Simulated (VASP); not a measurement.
# Te2Pt in VASP: a series of runs

The runs below take Te2Pt through single point, with PBE+D3(BJ).

All numbers are computed with VASP 6.6.1; they aren't measurements. Logs are shortened: lines on timing, memory, paths and dates and some standing lists are left out, and cuts for length are marked.

**1. The cell of the first run**

The cell holds a slab with vacuum, 6 atoms: a = 3.973 Å, b = 3.973 Å, c = 23.133 Å, α = 90.00°, β = 90.00°, γ = 120.00°.

**2. Single point, PBE+D3(BJ) (layers slid over each other)**

INCAR

```
  ALGO = Normal
  DIPOL = 0.5 0.5 0.395
  EDIFF = 1E-6
  ENCUT = 400
  GGA = PE
  GGA_COMPAT = F
  IDIPOL = 3
  ISIF = 2
  ISMEAR = 0
  IVDW = 12
  LASPH = T
  LCHARG = T
  LDIPOL = T
  LELF = T
  LREAL = F
  LVACPOTAV = T
  LVHAR = T
  LWAVE = F
  NBANDS = 31
  NELM = 120
  NELMDL = -8
  PREC = Accurate
  SIGMA = 0.05
```

KPOINTS

```
k-points
0
Gamma
  9 9 1
```

POSCAR

```
Te2Pt
1.0
    3.9734935633      0.0000000000      0.0000000000
   -1.9867467817      3.4411463676      0.0000000000
    0.0000000000      0.0000000000     23.1334675916
Te Pt
4 2
Direct
    0.6666666667      0.3333333333      0.1945233667
    0.3333333333      0.6666666667      0.3162834870
    0.5000000000      1.3333333333      0.4731990028
    0.1666666667      1.6666666667      0.5949591231
    0.0000000000      0.0000000000      0.2554034269
   -0.1666666667      1.0000000000      0.5340790629
```

Potentials or basis: VASP PAW PBE potentials, release 64 (Te, Pt).

Command:

```console
cat potpaw_PBE.64/Te/POTCAR potpaw_PBE.64/Pt/POTCAR > POTCAR
mpirun -np 1 vasp_std > vasp.out
```

OUTCAR:

```text
EDIFF = 1E-6
   ENCUT = 400
   GGA = PE
   ISIF = 2
   ISMEAR = 0
   IVDW = 12
   LASPH = T
   LREAL = F
   NELM = 120
   NELMDL = -8
   PREC = Accurate
 IVDW          = 12

 ion  position               nearest neighbor table
   1  0.667  0.333  0.195-   5 2.69   5 2.69   5 2.69   2 3.63   2 3.63   2 3.63
   2  0.333  0.667  0.316-   5 2.69   5 2.69   5 2.69   1 3.63   1 3.63   1 3.63
   3  0.500  0.333  0.473-   6 2.69   6 2.69   6 2.69   4 3.63   4 3.63   4 3.63
   4  0.167  0.667  0.595-   6 2.69   6 2.69   6 2.69   3 3.63   3 3.63   3 3.63
   5  0.000  0.000  0.255-   2 2.69   2 2.69   2 2.69   1 2.69   1 2.69   1 2.69
   6  0.833  0.000  0.534-   3 2.69   3 2.69   3 2.69   4 2.69   4 2.69   4 2.69

  LATTYP: Found a hexagonal cell.
 ALAT       =     3.9734935633
 C/A-ratio  =     5.8219466631

  Lattice vectors:

 A1 = (   3.9734935633,   0.0000000000,   0.0000000000)
 A2 = (  -1.9867467817,   3.4411463676,   0.0000000000)
 A3 = (   0.0000000000,   0.0000000000,  23.1334675916)

Analysis of symmetry for initial positions (statically):
=====================================================================
 Subroutine PRICEL returns:
 Original cell was already a primitive cell.

 Routine SETGRP: Setting up the symmetry group for a
 hexagonal supercell.

 Subroutine GETGRP returns: Found  2 space group operations
 (whereof  1 operations were pure point group operations)
 out of a pool of 24 trial point group operations.

The static configuration has the point symmetry C_1 .
 The point group associated with its full space group is S_2 .

Analysis of symmetry for dynamics (positions and initial velocities):
=====================================================================
 Subroutine PRICEL returns:
 Original cell was already a primitive cell.

 Routine SETGRP: Setting up the symmetry group for a
 hexagonal supercell.

 Subroutine GETGRP returns: Found  2 space group operations
 (whereof  1 operations were pure point group operations)
 out of a pool of 24 trial point group operations.

The dynamic configuration has the point symmetry C_1 .
 The point group associated with its full space group is S_2 .

 Subroutine INISYM returns: Found  2 space group operations
 (whereof  1 operations are pure point group operations),
 and found     1 'primitive' translations

----------------------------------------------------------------------------------------

                                     Primitive cell

  volume of cell :     316.3125

  direct lattice vectors                    reciprocal lattice vectors
     3.973493563  0.000000000  0.000000000     0.251667704  0.145300416  0.000000000
    -1.986746782  3.441146368  0.000000000     0.000000000  0.290600833  0.000000000
     0.000000000  0.000000000 23.133467592     0.000000000  0.000000000  0.043227415

  length of vectors
     3.973493563  3.973493563 23.133467592     0.290600833  0.290600833  0.043227415

  position of ions in fractional coordinates (direct lattice)
     0.666666667  0.333333333  0.194523367
     0.333333333  0.666666667  0.316283487
     0.500000000  0.333333333  0.473199003
     0.166666667  0.666666667  0.594959123
     0.000000000  0.000000000  0.255403427
     0.833333333  0.000000000  0.534079063

  ion indices of the primitive-cell ions
   primitive index   ion index
                 1           1
                 2           2
                 3           3
                 4           4
                 5           5
                 6           6

----------------------------------------------------------------------------------------

 KPOINTS: k-points

Automatic generation of k-mesh.
 Grid dimensions read from file:
 generate k-points for:    9    9    1

 Generating k-lattice:

  Cartesian coordinates                     Fractional coordinates (reciprocal lattice)
     0.027963078  0.016144491  0.000000000     0.111111111  0.000000000  0.000000000
     0.000000000  0.032288981  0.000000000     0.000000000  0.111111111  0.000000000
     0.000000000  0.000000000  0.043227415     0.000000000  0.000000000  1.000000000

  Length of vectors
     0.032288981  0.032288981  0.043227415

  Shift w.r.t. Gamma in fractional coordinates (k-lattice)
     0.000000000  0.000000000  0.000000000

 Subroutine IBZKPT returns following result:
 ===========================================

 Found     41 irreducible k-points:

 Following reciprocal coordinates:
            Coordinates               Weight
  0.000000  0.000000  0.000000      1.000000
  0.111111 -0.000000  0.000000      2.000000
  0.000000  0.111111  0.000000      2.000000
 -0.111111  0.111111  0.000000      2.000000
  0.222222 -0.000000  0.000000      2.000000
  0.000000  0.222222  0.000000      2.000000
[... 16 lines left out ...]
  0.333333  0.111111  0.000000      2.000000
 -0.111111  0.444444  0.000000      2.000000
 [... further k-points ...]
   k-points           NKPTS =     41   k-points in BZ     NKDIM =     41   number of bands    NBANDS=     31
   number of dos      NEDOS =    301   number of ions     NIONS =      6
   total plane-waves  NPLWV = 125440
   dimension x,y,z NGX =    28 NGY =   28 NGZ =  160
   dimension x,y,z NGXF=    56 NGYF=   56 NGZF=  320
   ions per type =               4   2
   NGX,Y,Z   is equivalent  to a cutoff of  11.71, 11.71, 11.50 a.u.
   NGXF,Y,Z  is equivalent  to a cutoff of  23.43, 23.43, 23.00 a.u.
 SYSTEM =  unknown system
   PREC   = accura    normal or accurate (medium, high low for compatibility)
   ISTART =      0    job   : 0-new  1-cont  2-samecut
   ICHARG =      2    charge: 1-file 2-atom 10-const
   ISPIN  =      1    spin polarized calculation?
   LNONCOLLINEAR =      F non collinear calculations
   LSORBIT =      F    spin-orbit coupling
   LASPH  =      T    aspherical Exc in radial PAW
   ENCUT  =  400.0 eV  29.40 Ry    5.42 a.u.   6.48  6.48 37.72*2*pi/ulx,y,z
   NELM   =    120;   NELMIN=  2; NELMDL= -8     # of ELM steps
   EDIFF  = 0.1E-05   stopping-criterion for ELM
   LREAL  =      F    real-space projection
[... 7 lines left out ...]
   TEBEG  =    0.0;   TEEND  =   0.0 temperature during run
   PSTRESS=    0.0 pullay stress
   NELECT =      44.0000    total number of electrons
   NUPDOWN=      -1.0000    fix difference up-down
   EMIN   =  10.00;   EMAX   =-10.00  energy-range for DOS
   EFERMI =   0.00;   METHOD = LEGACY
   ISMEAR =     0;   SIGMA  =   0.05  broadening in eV -4-tet -1-fermi 0-gaus
   EFERMI_NEDOS =   21; number of points for ismear=-14 and -15
   IALGO  =     38    algorithm
   IMIX   =      4    mixing-type and parameters
     AMIX     =   0.40;   BMIX     =  1.00
     AMIX_MAG =   1.60;   BMIX_MAG =  1.00
  volume/ion in A,a.u.               =      52.72       355.76
  Fermi-wavevector in a.u.,A,eV,Ry     =   0.848243  1.602947  9.789611  0.719516
  Thomas-Fermi vector in A             =   1.963876
   LORBIT       =      0    0 simple, 1 ext, 2 COOP (PROOUT), +10 PAW based schemes
   GGA     = PE    functional components
   LHFCALC =     F    Hartree Fock is set to
   AEXX    =    0.0000 exact exchange contribution
   IVDW    =    12    specifies the selected vdW correction
   LEPSILON=     F    determine dielectric tensor
   LRPA    =     F    only Hartree local field effects (RPA)
 non-spin polarized calculation
 Gauss-broadening in eV      SIGMA  =   0.05
  energy-cutoff  :      400.00
  volume of cell :      316.31
 maximum number of plane-waves:      5795
 NGX is ok and might be reduce to    28
   NGX = 13   NGY = 13   NGZ = 75

 dipolmoment           0.000000      0.000000      0.000034 electrons x Angstroem

 number of electron      43.9999998 magnetization

 dipolmoment           0.000000      0.000000     -0.000002 electrons x Angstroem

 Free energy of the ion-electron system (eV)
  ---------------------------------------------------
  ext. energy  EPLUGINS =         0.00000000
  ---------------------------------------------------
  free energy    TOTEN  =       -26.95422728 eV

  energy without entropy =      -26.95422727  energy(sigma->0) =      -26.95422728

 E-fermi :   1.6585     XC(G=0):  -5.6801

 val. band max:        1.4734199984   @ k =  -0.1111   0.1111   0.0000
 cond. band min:       1.8433168410   @ k =   0.2222  -0.0000   0.0000
 fundamental gap:      0.3698968426
 Fermi energy:         1.6585487861

 k-point     1 :       0.0000    0.0000    0.0000
  band No.  band energies     occupation
      1     -11.6730      2.00000
      2     -11.6050      2.00000
      3      -9.7692      2.00000
      4      -9.6058      2.00000
      5      -4.1258      2.00000
      6      -3.8175      2.00000
[... 23 lines left out ...]
     30       5.8108      0.00000
     31       6.1481      0.00000

 k-point     2 :       0.1111   -0.0000    0.0000
  band No.  band energies     occupation
      1     -11.5379      2.00000
      2     -11.4694      2.00000
      3      -9.7544      2.00000
      4      -9.6009      2.00000
      5      -4.0319      2.00000
      6      -3.8522      2.00000
[... 23 lines left out ...]
     30       6.2144      0.00000
     31       6.5316      0.00000

 k-point     3 :       0.0000    0.1111    0.0000
  band No.  band energies     occupation
      1     -11.5376      2.00000
      2     -11.4696      2.00000
      3      -9.7535      2.00000
      4      -9.6018      2.00000
      5      -4.0324      2.00000
      6      -3.8529      2.00000
[... 23 lines left out ...]
     30       6.2432      0.00000
     31       6.5277      0.00000

 k-point     4 :      -0.1111    0.1111    0.0000
  band No.  band energies     occupation
      1     -11.5375      2.00000
      2     -11.4697      2.00000
      3      -9.7530      2.00000
      4      -9.6022      2.00000
      5      -4.0315      2.00000
      6      -3.8519      2.00000
[... 635 lines left out ...]
     30       6.5366      0.00000
     31       7.3406      0.00000

 k-point    23 :       0.3333    0.1111    0.0000
  band No.  band energies     occupation
      1     -10.2726      2.00000
      2     -10.2016      2.00000
      3      -9.7212      2.00000
      4      -9.6432      2.00000
      5      -4.5057      2.00000
      6      -4.4686      2.00000
[... 23 lines left out ...]
     30       7.0849      0.00000
     31       7.3283      0.00000

 k-point    24 :      -0.1111    0.4444    0.0000
  band No.  band energies     occupation
      1     -10.2613      2.00000
      2     -10.2102      2.00000
      3      -9.7092      2.00000
      4      -9.6569      2.00000
      5      -4.5263      2.00000
      6      -4.4495      2.00000
[... 23 lines left out ...]
     30       7.0689      0.00000
     31       7.3629      0.00000

 [... further k-points ...]

------------------------ aborting loop because EDIFF is reached ----------------------------------------

 Edisp (eV)   -2.41110

 E8    (eV) :    -1.1402

  FORCE on cell =-STRESS in cart. coord.  units (eV):
  Direction    XX          YY          ZZ          XY          YZ          ZX
  --------------------------------------------------------------------------------------
  -------------------------------------------------------------------------------------
  Total      -0.17516    -0.22702    -0.98006    -0.10815    -0.09542     0.10845
  in kB      -0.88720    -1.14992    -4.96416    -0.54781    -0.48331     0.54930
  external pressure =       -2.33 kB  Pullay stress =        0.00 kB

 VOLUME and BASIS-vectors are now :
 -----------------------------------------------------------------------------
  energy-cutoff  :      400.00
  volume of cell :      316.31
      direct lattice vectors                 reciprocal lattice vectors
     3.973493563  0.000000000  0.000000000     0.251667704  0.145300416  0.000000000
    -1.986746782  3.441146368  0.000000000     0.000000000  0.290600833  0.000000000
     0.000000000  0.000000000 23.133467592     0.000000000  0.000000000  0.043227415

 POSITION                                       TOTAL-FORCE (eV/Angst)
 -----------------------------------------------------------------------------------
      1.98675      1.14705      4.50000        -0.016796      0.010321      0.009387
     -0.00000      2.29410      7.31673        -0.022919      0.013135      0.050421
      1.32450      1.14705     10.94673         0.022919     -0.013135     -0.050421
     -0.66225      2.29410     13.76347         0.016796     -0.010321     -0.009387
      0.00000      0.00000      5.90837         0.020065     -0.007540      0.099233
      3.31124      0.00000     12.35510        -0.020065      0.007540     -0.099233
 -----------------------------------------------------------------------------------
    total drift:                                0.000010     -0.000000     -0.000004

  FREE ENERGIE OF THE ION-ELECTRON SYSTEM (eV)
  ---------------------------------------------------
  free  energy   TOTEN  =       -29.3653234951 eV

  energy  without entropy=      -29.3653234928  energy(sigma->0) =      -29.36532349

 vacuum level on the upper side and lower side of the slab         6.018         6.018
```

Wall time 14 min (1 thread of Oxide Virtual Turin-like, shared host); peak memory 0.46 GiB.

Results:

```
Free energy                : -29.3653 eV
Largest force              : 0.102 eV/Å
Band gap on the k mesh     : 0.37 eV (least direct gap 0.64 eV)
Dispersion energy per atom : -0.402 eV
```

Forces in eV/Å, atoms in the order of the input:
```
Te  -0.017  0.010  0.009
Te  -0.023  0.013  0.050
Te   0.023 -0.013 -0.050
Te   0.017 -0.010 -0.009
Pt   0.020 -0.008  0.099
Pt  -0.020  0.008 -0.099
```

Caveat: the cell differs from its parent crystal (layers slid over each other); spin-orbit coupling is left out, which moves the levels of the heavy elements.

**3. Single point, PBE+D3(BJ) (layers slid over each other)**

INCAR

```
SYSTEM = Te2Pt
  PREC = Accurate
  ENCUT = 400
  EDIFF = 1E-6
  ISMEAR = 0
  SIGMA = 0.05
  LREAL = .FALSE.
  LASPH = .TRUE.
  NELM = 120
  ALGO = Normal
  ISIF = 2
  LWAVE = .FALSE.
  LCHARG = .FALSE.
  LDIPOL = .TRUE.
  IDIPOL = 3
  DIPOL = 0.5 0.5 0.395
  GGA = PE
  IVDW = 12
  NBANDS = 31
  GGA_COMPAT = .FALSE.
  NELMDL = -8
```

KPOINTS

```
regular mesh
0
G
  9 9 1
  0 0 0
```

POSCAR

```
Te2Pt
1.0
    3.9734935633      0.0000000000      0.0000000000
   -1.9867467817      3.4411463676      0.0000000000
    0.0000000000      0.0000000000     23.1334675916
Te Pt
4 2
Direct
    0.6666666667      0.3333333333      0.1945233667
    0.3333333333      0.6666666667      0.3162834870
    0.8333333333      1.0000000000      0.4731990028
    0.5000000000      1.3333333333      0.5949591231
    0.0000000000      0.0000000000      0.2554034269
    0.1666666667      0.6666666667      0.5340790629
```

Potentials or basis: VASP PAW PBE potentials, release 64 (Te, Pt).

Command:

```console
cat potpaw_PBE.64/Te/POTCAR potpaw_PBE.64/Pt/POTCAR > POTCAR
mpirun -np 1 vasp_std > vasp.out
```

OUTCAR:

```text
SYSTEM = Te2Pt
   PREC = Accurate
   ENCUT = 400
   EDIFF = 1E-6
   ISMEAR = 0
   LREAL = .FALSE.
   LASPH = .TRUE.
   NELM = 120
   ISIF = 2
   GGA = PE
   IVDW = 12
   NELMDL = -8
 IVDW          = 12

 ion  position               nearest neighbor table
   1  0.667  0.333  0.195-   5 2.69   5 2.69   5 2.69   2 3.63   2 3.63   2 3.63
   2  0.333  0.667  0.316-   5 2.69   5 2.69   5 2.69   1 3.63   1 3.63   1 3.63
   3  0.833  0.000  0.473-   6 2.69   6 2.69   6 2.69   4 3.63   4 3.63   4 3.63
   4  0.500  0.333  0.595-   6 2.69   6 2.69   6 2.69   3 3.63   3 3.63   3 3.63
   5  0.000  0.000  0.255-   2 2.69   2 2.69   2 2.69   1 2.69   1 2.69   1 2.69
   6  0.167  0.667  0.534-   3 2.69   3 2.69   3 2.69   4 2.69   4 2.69   4 2.69

  LATTYP: Found a hexagonal cell.
 ALAT       =     3.9734935633
 C/A-ratio  =     5.8219466631

  Lattice vectors:

 A1 = (   3.9734935633,   0.0000000000,   0.0000000000)
 A2 = (  -1.9867467817,   3.4411463676,   0.0000000000)
 A3 = (   0.0000000000,   0.0000000000,  23.1334675916)

Analysis of symmetry for initial positions (statically):
=====================================================================
 Subroutine PRICEL returns:
 Original cell was already a primitive cell.

 Routine SETGRP: Setting up the symmetry group for a
[... 197 lines left out ...]
      6      -3.8158      2.00000
[... 805 lines left out ...]
     30       6.9556      0.00000
     31       7.3466      0.00000

 [... further k-points ...]

------------------------ aborting loop because EDIFF is reached ----------------------------------------

 vacuum level on the upper side and lower side of the slab       (xc-potential included)        -0.187        -0.187

 Edisp (eV)   -2.41091

 E8    (eV) :    -1.1402

  FORCE on cell =-STRESS in cart. coord.  units (eV):
  Direction    XX          YY          ZZ          XY          YZ          ZX
  --------------------------------------------------------------------------------------
  -------------------------------------------------------------------------------------
  Total      -0.33449    -0.26331    -0.92766     0.00472     0.08198     0.17022
  in kB      -1.69426    -1.33369    -4.69878     0.02391     0.41523     0.86218
  external pressure =       -2.58 kB  Pullay stress =        0.00 kB

 VOLUME and BASIS-vectors are now :
 -----------------------------------------------------------------------------
  energy-cutoff  :      400.00
  volume of cell :      316.31
      direct lattice vectors                 reciprocal lattice vectors
     3.973493563  0.000000000  0.000000000     0.251667704  0.145300416  0.000000000
    -1.986746782  3.441146368  0.000000000     0.000000000  0.290600833  0.000000000
     0.000000000  0.000000000 23.133467592     0.000000000  0.000000000  0.043227415

 POSITION                                       TOTAL-FORCE (eV/Angst)
 -----------------------------------------------------------------------------------
      1.98675      1.14705      4.50000        -0.016387     -0.009242      0.017636
     -0.00000      2.29410      7.31673        -0.016452     -0.013436      0.066862
      3.31124      0.00000     10.94673         0.016452      0.013436     -0.066862
      1.32450      1.14705     13.76347         0.016387      0.009242     -0.017636
      0.00000      0.00000      5.90837         0.006477      0.008070      0.069736
     -0.66225      2.29410     12.35510        -0.006477     -0.008070     -0.069736
 -----------------------------------------------------------------------------------
    total drift:                               -0.000005     -0.000009     -0.000048

  FREE ENERGIE OF THE ION-ELECTRON SYSTEM (eV)
  ---------------------------------------------------
  free  energy   TOTEN  =       -29.3706178051 eV

  energy  without entropy=      -29.3706177628  energy(sigma->0) =      -29.37061778

 vacuum level on the upper side and lower side of the slab         5.862         5.862
```

stdout:

```text
POSCAR found type information on POSCAR TePt
 POSCAR found :  2 types and       6 ions
 scaLAPACK will be used
 LDA part: xc-table for (Slater+PW92), standard interpolation
 POSCAR, INCAR and KPOINTS ok, starting setup
 FFT: planning ... GRIDC
 FFT: planning ... GRID_SOFT
 FFT: planning ... GRID
 WAVECAR not read
 entering main loop
```

Wall time 13 min (1 thread of Oxide Virtual Turin-like, shared host); peak memory 0.46 GiB.

Results:

* Free energy: -29.3706 eV
* Largest force: 0.070 eV/Å
* Band gap on the k mesh: 0.33 eV (least direct gap 0.78 eV)
* Dispersion energy per atom: -0.402 eV

Forces in eV/Å, atoms in the order of the input:
```
Te  -0.016 -0.009  0.018
Te  -0.016 -0.013  0.067
Te   0.016  0.013 -0.067
Te   0.016  0.009 -0.018
Pt   0.006  0.008  0.070
Pt  -0.006 -0.008 -0.070
```

Caveat: the cell differs from its parent crystal (layers slid over each other); spin-orbit coupling is left out, which moves the levels of the heavy elements.
